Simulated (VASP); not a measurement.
# GeW (Pm-3m) in VASP: relaxation of cell and atoms with PBE

Aim: the relaxation of cell and atoms of GeW with PBE.

Program: VASP 6.6.1. These are calculated values, not measurements. Logs are shortened: lines on timing, memory, paths and dates and some standing lists are left out, and cuts for length are marked.

## 1. The cell of the first run

It takes space group Pm-3m (No. 221, cubic). The conventional cell has a = 3.502 Å, b = 3.502 Å, c = 3.502 Å, α = 90.00°, β = 90.00°, γ = 90.00°. Ge (site symmetry m-3m) has 8 W at 3.03 Å and 6 Ge at 3.50 Å within 4.0 Å. Within 4.0 Å of W (site symmetry m-3m) lie 8 Ge at 3.03 Å and 6 W at 3.50 Å.

The cell was generated, and may not be a known phase.

## 2. Relaxation of cell and atoms, PBE

INCAR reads:

```
SYSTEM = GeW
ALGO = Normal
EDIFF = 1E-7
EDIFFG = -0.08
ENCUT = 500
GGA = PE
GGA_COMPAT = .False.
IBRION = 2
ISIF = 3
ISMEAR = 0
LASPH = .True.
LCHARG = .False.
LREAL = .False.
LWAVE = .False.
NELM = 120
NELMIN = 4
NSW = 36
PREC = Accurate
SIGMA = 0.2
```

KPOINTS reads:

```
k-points
0
Gamma
  6 6 6
  0 0 0
```

POSCAR reads:

```
GeW
1.0
    3.5023656000      0.0000000000      0.0000000000
    0.0000000000      3.5023656000      0.0000000000
    0.0000000000      0.0000000000      3.5023656000
Ge W
1 1
Direct
    0.5000000000      0.5000000000      0.5000000000
    0.0000000000      0.0000000000      0.0000000000
```

Potentials or basis: VASP PAW PBE potentials, release 64 (Ge_d, W_sv).

Run with:

```
$ cat potpaw_PBE.64/Ge_d/POTCAR potpaw_PBE.64/W_sv/POTCAR > POTCAR
$ mpirun -np 1 vasp_std > vasp.out
```

OUTCAR:

```text
SYSTEM = GeW
   EDIFF = 1E-7
   EDIFFG = -0.08
   ENCUT = 500
   GGA = PE
   IBRION = 2
   ISIF = 3
   ISMEAR = 0
   LASPH = .True.
   LREAL = .False.
   NELM = 120
   NELMIN = 4
   NSW = 36
   PREC = Accurate

 ion  position               nearest neighbor table
   1  0.500  0.500  0.500-   2 3.03   2 3.03   2 3.03   2 3.03   2 3.03   2 3.03   2 3.03   2 3.03

   2  0.000  0.000  0.000-   1 3.03   1 3.03   1 3.03   1 3.03   1 3.03   1 3.03   1 3.03   1 3.03

  LATTYP: Found a simple cubic cell.
 ALAT       =     3.5023656000

  Lattice vectors:

 A1 = (   3.5023656000,   0.0000000000,   0.0000000000)
 A2 = (   0.0000000000,   3.5023656000,   0.0000000000)
 A3 = (   0.0000000000,   0.0000000000,   3.5023656000)

Analysis of symmetry for initial positions (statically):
=====================================================================
 Subroutine PRICEL returns:
 Original cell was already a primitive cell.

 Routine SETGRP: Setting up the symmetry group for a
 simple cubic supercell.

 Subroutine GETGRP returns: Found 48 space group operations
 (whereof 48 operations were pure point group operations)
 out of a pool of 48 trial point group operations.

The static configuration has the point symmetry O_h .

Analysis of symmetry for dynamics (positions and initial velocities):
=====================================================================
 Subroutine PRICEL returns:
 Original cell was already a primitive cell.

 Routine SETGRP: Setting up the symmetry group for a
 simple cubic supercell.

 Subroutine GETGRP returns: Found 48 space group operations
 (whereof 48 operations were pure point group operations)
 out of a pool of 48 trial point group operations.

The dynamic configuration has the point symmetry O_h .

 Subroutine INISYM returns: Found 48 space group operations
 (whereof 48 operations are pure point group operations),
 and found     1 'primitive' translations

----------------------------------------------------------------------------------------

                                     Primitive cell

  volume of cell :      42.9620

  direct lattice vectors                    reciprocal lattice vectors
     3.502365600  0.000000000  0.000000000     0.285521306  0.000000000  0.000000000
     0.000000000  3.502365600  0.000000000     0.000000000  0.285521306  0.000000000
     0.000000000  0.000000000  3.502365600     0.000000000  0.000000000  0.285521306

  length of vectors
     3.502365600  3.502365600  3.502365600     0.285521306  0.285521306  0.285521306

  position of ions in fractional coordinates (direct lattice)
     0.500000000  0.500000000  0.500000000
     0.000000000  0.000000000  0.000000000

  ion indices of the primitive-cell ions
   primitive index   ion index
                 1           1
                 2           2

----------------------------------------------------------------------------------------

 KPOINTS: k-points

Automatic generation of k-mesh.
 Grid dimensions read from file:
 generate k-points for:    6    6    6

 Generating k-lattice:

  Cartesian coordinates                     Fractional coordinates (reciprocal lattice)
     0.047586884  0.000000000  0.000000000     0.166666667  0.000000000  0.000000000
     0.000000000  0.047586884  0.000000000     0.000000000  0.166666667  0.000000000
     0.000000000  0.000000000  0.047586884     0.000000000  0.000000000  0.166666667

  Length of vectors
     0.047586884  0.047586884  0.047586884

  Shift w.r.t. Gamma in fractional coordinates (k-lattice)
     0.000000000  0.000000000  0.000000000

 Subroutine IBZKPT returns following result:
 ===========================================

 Found     20 irreducible k-points:

 Following reciprocal coordinates:
            Coordinates               Weight
  0.000000  0.000000  0.000000      1.000000
  0.166667  0.000000  0.000000      6.000000
  0.333333  0.000000  0.000000      6.000000
  0.500000  0.000000  0.000000      3.000000
  0.166667  0.166667  0.000000     12.000000
  0.333333  0.166667  0.000000     24.000000
[... 12 lines left out ...]
  0.500000  0.500000  0.333333      6.000000
  0.500000  0.500000  0.500000      1.000000
   k-points           NKPTS =     20   k-points in BZ     NKDIM =     20   number of bands    NBANDS=     18
   number of dos      NEDOS =    301   number of ions     NIONS =      2
   total plane-waves  NPLWV =  21952
   dimension x,y,z NGX =    28 NGY =   28 NGZ =   28
   dimension x,y,z NGXF=    56 NGYF=   56 NGZF=   56
   ions per type =               1   1
   NGX,Y,Z   is equivalent  to a cutoff of  13.29, 13.29, 13.29 a.u.
   NGXF,Y,Z  is equivalent  to a cutoff of  26.58, 26.58, 26.58 a.u.
 SYSTEM =  GeW
   PREC   = accura    normal or accurate (medium, high low for compatibility)
   ISTART =      0    job   : 0-new  1-cont  2-samecut
   ICHARG =      2    charge: 1-file 2-atom 10-const
   ISPIN  =      1    spin polarized calculation?
   LNONCOLLINEAR =      F non collinear calculations
   LSORBIT =      F    spin-orbit coupling
   LASPH  =      T    aspherical Exc in radial PAW
   ENCUT  =  500.0 eV  36.75 Ry    6.06 a.u.   6.39  6.39  6.39*2*pi/ulx,y,z
   NELM   =    120;   NELMIN=  4; NELMDL= -5     # of ELM steps
   EDIFF  = 0.1E-06   stopping-criterion for ELM
   LREAL  =      F    real-space projection
   EDIFFG = -.8E-01   stopping-criterion for IOM
   NSW    =     36    number of steps for IOM
   IBRION =      2    ionic relax: 0-MD 1-quasi-New 2-CG
   NFREE  =      1    steps in history (QN), initial steepest desc. (CG)
   ISIF   =      3    stress and relaxation
   ISYM   =      2    0-nonsym 1-usesym 2-fastsym
   POTIM  = 0.5000    time-step for ionic-motion
   TEBEG  =    0.0;   TEEND  =   0.0 temperature during run
   PSTRESS=    0.0 pullay stress
   NELECT =      28.0000    total number of electrons
   NUPDOWN=      -1.0000    fix difference up-down
   EMIN   =  10.00;   EMAX   =-10.00  energy-range for DOS
   EFERMI =   0.00;   METHOD = LEGACY
   ISMEAR =     0;   SIGMA  =   0.20  broadening in eV -4-tet -1-fermi 0-gaus
   EFERMI_NEDOS =   21; number of points for ismear=-14 and -15
   IALGO  =     38    algorithm
   IMIX   =      4    mixing-type and parameters
     AMIX     =   0.40;   BMIX     =  1.00
     AMIX_MAG =   1.60;   BMIX_MAG =  1.00
  volume/ion in A,a.u.               =      21.48       144.96
  Fermi-wavevector in a.u.,A,eV,Ry     =   1.419382  2.682243 27.410922  2.014646
  Thomas-Fermi vector in A             =   2.540409
   LORBIT       =      0    0 simple, 1 ext, 2 COOP (PROOUT), +10 PAW based schemes
   GGA     = PE    functional components
   LHFCALC =     F    Hartree Fock is set to
   AEXX    =    0.0000 exact exchange contribution
   IVDW    =     0    specifies the selected vdW correction
   LEPSILON=     F    determine dielectric tensor
   LRPA    =     F    only Hartree local field effects (RPA)
 conjugate gradient relaxation of ions
 non-spin polarized calculation
 Gauss-broadening in eV      SIGMA  =   0.20
  energy-cutoff  :      500.00
  volume of cell :       42.96
 maximum number of plane-waves:      1108
 NGX is ok and might be reduce to    28

--------------------------------------- Ionic step        1  -------------------------------------------

 number of electron      27.9999984 magnetization

 Free energy of the ion-electron system (eV)
  ---------------------------------------------------
  ext. energy  EPLUGINS =         0.00000000
  ---------------------------------------------------
  free energy    TOTEN  =       -14.95594748 eV

  energy without entropy =      -14.87513155  energy(sigma->0) =      -14.91553952

------------------------ aborting loop because EDIFF is reached ----------------------------------------

  FORCE on cell =-STRESS in cart. coord.  units (eV):
  Direction    XX          YY          ZZ          XY          YZ          ZX
  --------------------------------------------------------------------------------------
  -------------------------------------------------------------------------------------
  Total       -8.3841301     -8.3841301     -8.3841301      0.0000000      0.0000000     -0.0000000
  in kB     -312.6685185   -312.6685185   -312.6685185      0.0000000      0.0000000     -0.0000000
  external PRESSURE =    -312.6685185 kB  Pullay stress =       0.0000000 kB

 VOLUME and BASIS-vectors are now :
 -----------------------------------------------------------------------------
  energy-cutoff  :      500.00
  volume of cell :       42.96
      direct lattice vectors                 reciprocal lattice vectors
     3.502365600  0.000000000  0.000000000     0.285521306  0.000000000  0.000000000
     0.000000000  3.502365600  0.000000000     0.000000000  0.285521306  0.000000000
     0.000000000  0.000000000  3.502365600     0.000000000  0.000000000  0.285521306
[... 37 lines left out ...]
 POSITION                                       TOTAL-FORCE (eV/Angst)
 -----------------------------------------------------------------------------------
      1.39703      1.39703      1.39703         0.000000      0.000000     -0.000000
      0.00000      0.00000      0.00000        -0.000000      0.000000      0.000000
 -----------------------------------------------------------------------------------
    total drift:                                0.000000      0.000000      0.000000

  FREE ENERGIE OF THE ION-ELECTRON SYSTEM (eV)
  ---------------------------------------------------
  free  energy   TOTEN  =       -13.3221981142 eV

  energy  without entropy=      -13.2637961605  energy(sigma->0) =      -13.29299714

--------------------------------------- Ionic step        3  -------------------------------------------

 number of electron      27.9999995 magnetization

 E-fermi :   9.8904     XC(G=0): -12.9320

 val. band max:        9.7830374439   @ k =   0.1667   0.0000   0.0000
 cond. band min:       9.8932510411   @ k =   0.5000   0.3333   0.1667
 fundamental gap:      0.1102135972
 Fermi energy:         9.8903677186

 k-point     1 :       0.0000    0.0000    0.0000
  band No.  band energies     occupation
      1     -64.2136      2.00000
      2     -28.3234      2.00000
      3     -28.3234      2.00000
      4     -28.3234      2.00000
      5     -14.5230      2.00000
      6     -14.5230      2.00000
[... 10 lines left out ...]
     17      12.0159      0.00000
     18      12.0159      0.00000
[... 455 lines left out ...]
 POSITION                                       TOTAL-FORCE (eV/Angst)
 -----------------------------------------------------------------------------------
      1.57513      1.57513      1.57513         0.000000      0.000000      0.000000
      0.00000      0.00000      0.00000        -0.000000      0.000000      0.000000
 -----------------------------------------------------------------------------------
    total drift:                                0.000000      0.000000      0.000000

  FREE ENERGIE OF THE ION-ELECTRON SYSTEM (eV)
  ---------------------------------------------------
  free  energy   TOTEN  =       -16.5757353034 eV

  energy  without entropy=      -16.5096384837  energy(sigma->0) =      -16.54268689

--------------------------------------- Ionic step        5  -------------------------------------------

 number of electron      27.9999991 magnetization

 Free energy of the ion-electron system (eV)
  ---------------------------------------------------
  ext. energy  EPLUGINS =         0.00000000
  ---------------------------------------------------
  free energy    TOTEN  =       -16.57804997 eV

  energy without entropy =      -16.51212381  energy(sigma->0) =      -16.54508689

 E-fermi :  10.2714     XC(G=0): -13.0885

 val. band max:       10.1567153452   @ k =   0.1667   0.0000   0.0000
 cond. band min:      10.2714843384   @ k =   0.5000   0.3333   0.1667
 fundamental gap:      0.1147689933
 Fermi energy:        10.2714101997

 k-point     1 :       0.0000    0.0000    0.0000
  band No.  band energies     occupation
      1     -63.7844      2.00000
      2     -27.9016      2.00000
      3     -27.9016      2.00000
      4     -27.9016      2.00000
      5     -14.1655      2.00000
      6     -14.1655      2.00000
[... 10 lines left out ...]
     17      12.4481      0.00000
     18      12.4481      0.00000
[... 419 lines left out ...]
 POSITION                                       TOTAL-FORCE (eV/Angst)
 -----------------------------------------------------------------------------------
      1.56933      1.56933      1.56933         0.000000      0.000000      0.000000
      0.00000      0.00000      0.00000        -0.000000      0.000000      0.000000
 -----------------------------------------------------------------------------------
    total drift:                                0.000000      0.000000      0.000000

  FREE ENERGIE OF THE ION-ELECTRON SYSTEM (eV)
  ---------------------------------------------------
  free  energy   TOTEN  =       -16.5780499697 eV

  energy  without entropy=      -16.5121238111  energy(sigma->0) =      -16.54508689

 reached required accuracy - stopping structural energy minimisation
```

Wall time 85 s (1 thread of Intel Xeon (Emerald Rapids), shared host); peak memory 0.18 GiB.

What came out:

| Item | Value |
| --- | --- |
| Free energy | -16.5780 eV |
| Relaxed volume | 15.46 Å³/atom |
| Relaxed cell | a = 3.139 Å, b = 3.139 Å, c = 3.139 Å, α = 90.00°, β = 90.00°, γ = 90.00° |
| Space group after relaxing (to 0.1 Å) | Pm-3m (No. 221) |
| Pressure after relaxing | 0.0 GPa |
| Band gap on the k mesh | zero (bands 14 and 15 overlap by 3.89 eV) |

Final structure:
```
Ge W
1.0
     3.13866    0.00000    0.00000
     0.00000    3.13866    0.00000
     0.00000    0.00000    3.13866
Ge W
1 1
Direct
  0.50000 0.50000 0.50000
  0.00000 0.00000 0.00000
```

Levels at points of the mesh, in eV from the Fermi level:
| k point | band 11 | band 12 | band 13 | band 14 | band 15 | band 16 | band 17 | band 18 |
| --- | --- | --- | --- | --- | --- | --- | --- | --- |
| (0.00, 0.00, 0.00) | -3.31 | -3.31 | 1.53 | 1.53 | 1.53 | 2.18 | 2.18 | 2.18 |
| (0.50, 0.00, 0.00) | -7.84 | -2.53 | -1.87 | -1.87 | 1.77 | 3.28 | 6.96 | 8.85 |
| (0.50, 0.50, 0.00) | -3.72 | -3.72 | -3.35 | -0.24 | -0.24 | 3.34 | 3.68 | 5.03 |
| (0.50, 0.50, 0.50) | -5.82 | -5.82 | -5.32 | 3.49 | 3.49 | 3.53 | 3.53 | 3.53 |

Caveat: the volume moved by over 15 % at a fixed basis, so the end points are rough; spin-orbit coupling is left out, which moves the levels of the heavy elements.

The gap in the log of VASP goes by the Fermi energy; the results here count the filled bands.